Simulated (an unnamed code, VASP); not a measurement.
**SbPd3: VASP beside the unnamed code**

```xyz
4
Lattice="-0.0252 3.0739 3.3443 3.1556 -0.0029 3.3219 3.1510 3.0469 0.0018" Properties=species:S:1:pos:R:3 pbc="T T T"
Sb    3.1420    3.0654    3.3254
Pd    4.6967    4.5886    4.9939
Pd    1.5838    1.5142    1.6704
Pd    3.1356    6.1074    3.3551
```

Alike in both runs: task single point; functional LDA; k mesh 4 × 4 × 4; occupations fermi-dirac, width 0.1 eV; no spin polarisation.

|  | VASP | unnamed code |
| --- | --- | --- |
| version | VASP 6.6.1 | unnamed code |
| potentials or method | VASP PAW LDA potentials, release 64 (Sb, Pd), cutoff 520 eV | plane waves, PAW |
| valence electrons in the cell | 35 | 69 |

|  | VASP | unnamed code | unnamed code less VASP |
| --- | --- | --- | --- |
| pressure (GPa) | -5.5 | -5.8 | -0.29 |
| traceless stress, the component that is largest in VASP (GPa) | 0.62 | 0.61 | -0.007 |
| rms of the force components (eV/Å) | 0.063 | 0.063 | -0.0003 |

LDA's correlation is that of Perdew and Zunger in VASP and of Perdew and Wang (1992) in the unnamed code. Atom by atom the forces differ by 0.001 eV/Å (rms over components). VASP's potentials hold 35 valence electrons a cell and the unnamed code's 69, so a difference there can come from the potentials and not from the codes. The unnamed code's warnings: stress scf threshold loose.

The k mesh is coarse, so the values compare programs but aren't converged. Neither program's run includes spin-orbit coupling.
